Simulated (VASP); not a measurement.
# Ni (Pm-3n) in VASP: a series of runs, part 2 of 2

VASP 6.6.1. The steps go on from the part before.

### 4 Relaxation of cell and atoms, LDA

This run uses another cell than the first one, of 10.94 Å³/atom.

The input, INCAR:

```
  ALGO = Normal
  EDIFF = 1E-6
  EDIFFG = -0.01
  ENCUT = 600
  GGA = CA
  IBRION = 2
  ISIF = 3
  ISMEAR = -1
  LASPH = True
  LCHARG = False
  LREAL = False
  LWAVE = False
  NELM = 80
  NSW = 80
  PREC = Accurate
  SIGMA = 0.1
```

The input, KPOINTS:

```
k-points
0
Gamma
  6 6 6
```

The input, POSCAR:

```
Ni
1.0
    4.4398105893      0.0000000000      0.0000000000
    0.0000000000      4.4398105893      0.0000000000
    0.0000000000      0.0000000000      4.4398105893
Ni
8
Direct
    0.0000000000      0.0000000000      0.0000000000
    0.5000000000      0.5000000000      0.5000000000
    0.2500000000      0.0000000000      0.5000000000
    0.7500000000      0.0000000000      0.5000000000
    0.5000000000      0.2500000000      0.0000000000
    0.5000000000      0.7500000000      0.0000000000
    0.0000000000      0.5000000000      0.2500000000
    0.0000000000      0.5000000000      0.7500000000
```

Potentials or basis: VASP PAW LDA potentials, release 64 (Ni).

Run with:

```
> cat potpaw_LDA.64/Ni/POTCAR > POTCAR
> mpirun -np 1 vasp_std > vasp.out
```

OUTCAR:

```text
EDIFF = 1E-6
   EDIFFG = -0.01
   ENCUT = 600
   GGA = CA
   IBRION = 2
   ISIF = 3
   ISMEAR = -1
   LASPH = True
   LREAL = False
   NELM = 80
   NSW = 80
   PREC = Accurate

 ion  position               nearest neighbor table
   1  0.000  0.000  0.000-   3 2.48   4 2.48   5 2.48   6 2.48   7 2.48   8 2.48   3 2.48   4 2.48
                             7 2.48   8 2.48   5 2.48   6 2.48
   2  0.500  0.500  0.500-   3 2.48   4 2.48   5 2.48   6 2.48   7 2.48   8 2.48   5 2.48   6 2.48
                             3 2.48   4 2.48   7 2.48   8 2.48
   3  0.250  0.000  0.500-   4 2.22   4 2.22   1 2.48   1 2.48   2 2.48   2 2.48   8 2.72   5 2.72
                             5 2.72   6 2.72   6 2.72   7 2.72   8 2.72   7 2.72
   4  0.750  0.000  0.500-   3 2.22   3 2.22   1 2.48   1 2.48   2 2.48   2 2.48   8 2.72   5 2.72
                             5 2.72   6 2.72   6 2.72   7 2.72   8 2.72   7 2.72
   5  0.500  0.250  0.000-   6 2.22   6 2.22   1 2.48   2 2.48   2 2.48   1 2.48   8 2.72   4 2.72
                             3 2.72   4 2.72   3 2.72   7 2.72   7 2.72   8 2.72
   6  0.500  0.750  0.000-   5 2.22   5 2.22   1 2.48   2 2.48   2 2.48   1 2.48   8 2.72   4 2.72
                             3 2.72   4 2.72   3 2.72   7 2.72   7 2.72   8 2.72
   7  0.000  0.500  0.250-   8 2.22   8 2.22   1 2.48   2 2.48   1 2.48   2 2.48   3 2.72   4 2.72
                             5 2.72   3 2.72   4 2.72   6 2.72   5 2.72   6 2.72
   8  0.000  0.500  0.750-   7 2.22   7 2.22   1 2.48   2 2.48   1 2.48   2 2.48   3 2.72   4 2.72
                             5 2.72   3 2.72   4 2.72   6 2.72   5 2.72   6 2.72

  LATTYP: Found a simple cubic cell.
 ALAT       =     4.4398105893

  Lattice vectors:

 A1 = (   4.4398105893,   0.0000000000,   0.0000000000)
 A2 = (   0.0000000000,   4.4398105893,   0.0000000000)
 A3 = (   0.0000000000,   0.0000000000,   4.4398105893)

Analysis of symmetry for initial positions (statically):
=====================================================================
 Subroutine PRICEL returns:
 Original cell was already a primitive cell.

 Routine SETGRP: Setting up the symmetry group for a
 simple cubic supercell.

 Subroutine GETGRP returns: Found 48 space group operations
 (whereof 24 operations were pure point group operations)
 out of a pool of 48 trial point group operations.

The static configuration has the point symmetry T_h .
 The point group associated with its full space group is O_h .

Analysis of symmetry for dynamics (positions and initial velocities):
=====================================================================
 Subroutine PRICEL returns:
 Original cell was already a primitive cell.

 Routine SETGRP: Setting up the symmetry group for a
 simple cubic supercell.

 Subroutine GETGRP returns: Found 48 space group operations
 (whereof 24 operations were pure point group operations)
 out of a pool of 48 trial point group operations.

The dynamic configuration has the point symmetry T_h .
 The point group associated with its full space group is O_h .

 Subroutine INISYM returns: Found 48 space group operations
 (whereof 24 operations are pure point group operations),
 and found     1 'primitive' translations

----------------------------------------------------------------------------------------

                                     Primitive cell

  volume of cell :      87.5172

  direct lattice vectors                    reciprocal lattice vectors
     4.439810589  0.000000000  0.000000000     0.225234834  0.000000000  0.000000000
     0.000000000  4.439810589  0.000000000     0.000000000  0.225234834  0.000000000
     0.000000000  0.000000000  4.439810589     0.000000000  0.000000000  0.225234834

  length of vectors
     4.439810589  4.439810589  4.439810589     0.225234834  0.225234834  0.225234834

  position of ions in fractional coordinates (direct lattice)
     0.000000000  0.000000000  0.000000000
     0.500000000  0.500000000  0.500000000
[... 72 lines left out ...]
   NGX,Y,Z   is equivalent  to a cutoff of  13.48, 13.48, 13.48 a.u.
   NGXF,Y,Z  is equivalent  to a cutoff of  26.96, 26.96, 26.96 a.u.
 SYSTEM =  unknown system
   PREC   = accura    normal or accurate (medium, high low for compatibility)
   ISTART =      0    job   : 0-new  1-cont  2-samecut
   ICHARG =      2    charge: 1-file 2-atom 10-const
   ISPIN  =      1    spin polarized calculation?
   LNONCOLLINEAR =      F non collinear calculations
   LSORBIT =      F    spin-orbit coupling
   LASPH  =      T    aspherical Exc in radial PAW
   ENCUT  =  600.0 eV  44.10 Ry    6.64 a.u.   8.87  8.87  8.87*2*pi/ulx,y,z
   NELM   =     80;   NELMIN=  2; NELMDL= -5     # of ELM steps
   EDIFF  = 0.1E-05   stopping-criterion for ELM
   LREAL  =      F    real-space projection
   EDIFFG = -.1E-01   stopping-criterion for IOM
   NSW    =     80    number of steps for IOM
   IBRION =      2    ionic relax: 0-MD 1-quasi-New 2-CG
   NFREE  =      1    steps in history (QN), initial steepest desc. (CG)
   ISIF   =      3    stress and relaxation
   ISYM   =      2    0-nonsym 1-usesym 2-fastsym
   POTIM  = 0.5000    time-step for ionic-motion
   TEBEG  =    0.0;   TEEND  =   0.0 temperature during run
   PSTRESS=    0.0 pullay stress
   NELECT =      80.0000    total number of electrons
   NUPDOWN=      -1.0000    fix difference up-down
   EMIN   =  10.00;   EMAX   =-10.00  energy-range for DOS
   EFERMI =   0.00;   METHOD = LEGACY
   ISMEAR =    -1;   SIGMA  =   0.10  broadening in eV -4-tet -1-fermi 0-gaus
   EFERMI_NEDOS =   21; number of points for ismear=-14 and -15
   IALGO  =     38    algorithm
   IMIX   =      4    mixing-type and parameters
     AMIX     =   0.40;   BMIX     =  1.00
     AMIX_MAG =   1.60;   BMIX_MAG =  1.00
  volume/ion in A,a.u.               =      10.94        73.82
  Fermi-wavevector in a.u.,A,eV,Ry     =   1.588816  3.002428 34.345698  2.524338
  Thomas-Fermi vector in A             =   2.687762
   LORBIT       =      0    0 simple, 1 ext, 2 COOP (PROOUT), +10 PAW based schemes
   GGA     = CA    functional components
   LHFCALC =     F    Hartree Fock is set to
   AEXX    =    0.0000 exact exchange contribution
   IVDW    =     0    specifies the selected vdW correction
   LEPSILON=     F    determine dielectric tensor
   LRPA    =     F    only Hartree local field effects (RPA)
 conjugate gradient relaxation of ions
 non-spin polarized calculation
  energy-cutoff  :      600.00
  volume of cell :       87.52
 maximum number of plane-waves:      2968
 NGX is ok and might be reduce to    36
   NGX = 17   NGY = 17   NGZ = 17

--------------------------------------- Ionic step        1  -------------------------------------------

 number of electron      79.9999927 magnetization

 Free energy of the ion-electron system (eV)
  ---------------------------------------------------
  ext. energy  EPLUGINS =         0.00000000
  ---------------------------------------------------
  free energy    TOTEN  =       -51.38457301 eV

  energy without entropy =      -50.71950409  energy(sigma->0) =      -51.05203855

------------------------ aborting loop because EDIFF is reached ----------------------------------------

  FORCE on cell =-STRESS in cart. coord.  units (eV):
  Direction    XX          YY          ZZ          XY          YZ          ZX
  --------------------------------------------------------------------------------------
  -------------------------------------------------------------------------------------
  Total       -7.6282090     -7.6282090     -7.6282090      0.0000000      0.0000000     -0.0000000
  in kB     -139.6496462   -139.6496462   -139.6496462      0.0000000      0.0000000     -0.0000000
  external PRESSURE =    -139.6496462 kB  Pullay stress =       0.0000000 kB
[... 29 lines left out ...]
--------------------------------------- Ionic step        2  -------------------------------------------

 number of electron      79.9999924 magnetization

 E-fermi :  11.0363     XC(G=0): -14.4208

 val. band max:       11.0347954176   @ k =   0.3333   0.1667   0.0000
 cond. band min:      11.0474531975   @ k =   0.1667   0.1667   0.0000
 fundamental gap:      0.0126577799
 Fermi energy:        11.0362868362

 k-point     1 :       0.0000    0.0000    0.0000
  band No.  band energies     occupation
      1       1.1845      2.00000
      2       5.6592      2.00000
      3       5.6592      2.00000
      4       6.4131      2.00000
      5       6.7884      2.00000
      6       6.7884      2.00000
[... 1050 lines left out ...]
--------------------------------------- Ionic step        3  -------------------------------------------

 number of electron      80.0000097 magnetization

 Free energy of the ion-electron system (eV)
  ---------------------------------------------------
  ext. energy  EPLUGINS =         0.00000000
  ---------------------------------------------------
  free energy    TOTEN  =       -51.65290034 eV

  energy without entropy =      -51.03198358  energy(sigma->0) =      -51.34244196

 E-fermi :   9.8223     XC(G=0): -13.9588

 val. band max:        9.8130435632   @ k =   0.3333   0.1667   0.0000
 cond. band min:       9.8234108661   @ k =   0.3333   0.1667   0.1667
 fundamental gap:      0.0103673029
 Fermi energy:         9.8223002873

 k-point     1 :       0.0000    0.0000    0.0000
  band No.  band energies     occupation
      1       0.5383      2.00000
      2       4.9050      2.00000
      3       4.9050      2.00000
      4       5.5888      2.00000
      5       6.0224      2.00000
      6       6.0224      2.00000
[... 1044 lines left out ...]
  FREE ENERGIE OF THE ION-ELECTRON SYSTEM (eV)
  ---------------------------------------------------
  free  energy   TOTEN  =       -51.6529003398 eV

  energy  without entropy=      -51.0319835776  energy(sigma->0) =      -51.34244196

 reached required accuracy - stopping structural energy minimisation
```

Wall time 2.8 min (1 thread of Intel Xeon Platinum 8488C (Sapphire Rapids), shared host); peak memory 0.21 GiB.

Results:

- Free energy: -51.6529 eV
- Relaxed volume: 10.24 Å³/atom
- Relaxed cell: a = 4.343 Å, b = 4.343 Å, c = 4.343 Å, α = 90.00°, β = 90.00°, γ = 90.00°
- Space group after relaxing (to 0.1 Å): Pm-3n (No. 223)
- Energy gained by relaxing: 33.5 meV/atom
- Ionic steps: 3
- Pressure after relaxing: 0.0 GPa
- Band gap on the k mesh: zero (bands 40 and 41 overlap by 0.16 eV)

The path:
```csv
step,energy change (eV),largest force (eV/Å),pressure (GPa),volume (Å³)
1,0.0000,0.0000,-13.96,87.52
2,0.0841,0.0000,19.76,75.99
3,-0.2683,0.0000,0.02,81.94
```

Final structure:
```xyz
8
Lattice="4.3435 0.0000 0.0000 0.0000 4.3435 0.0000 0.0000 0.0000 4.3435" Properties=species:S:1:pos:R:3 pbc="T T T"
Ni    0.0000    0.0000    0.0000
Ni    2.1717    2.1717    2.1717
Ni    1.0859    0.0000    2.1717
Ni    3.2576    0.0000    2.1717
Ni    2.1717    1.0859    0.0000
Ni    2.1717    3.2576    0.0000
Ni    0.0000    2.1717    1.0859
Ni    0.0000    2.1717    3.2576
```

Caveat: the run has no spin polarisation. Spin polarisation is off, so any magnetic state and its effect on volume and gap are missing.

### 5 Summary

```tsv
task	cell	k mesh	cutoff (eV)	gap on the mesh (eV)	pressure (GPa)
single point	a = 4.341 Å, 8 atoms	6 × 6 × 6	520	none	-0.1
single point	a = 4.341 Å, 8 atoms	8 × 8 × 8	520	none	-0.1
relaxation of cell and atoms	relaxed from a = 4.440 Å, 8 atoms	6 × 6 × 6	600	none	0.0
```

Alike in all rows: level LDA; potentials or basis VASP PAW LDA potentials, release 64 (Ni); no spin polarisation; smearing fermi-dirac 0.1 eV.

Caveats: the run has no spin polarisation.

Absolute energies hang on the potentials; compare differences alone.
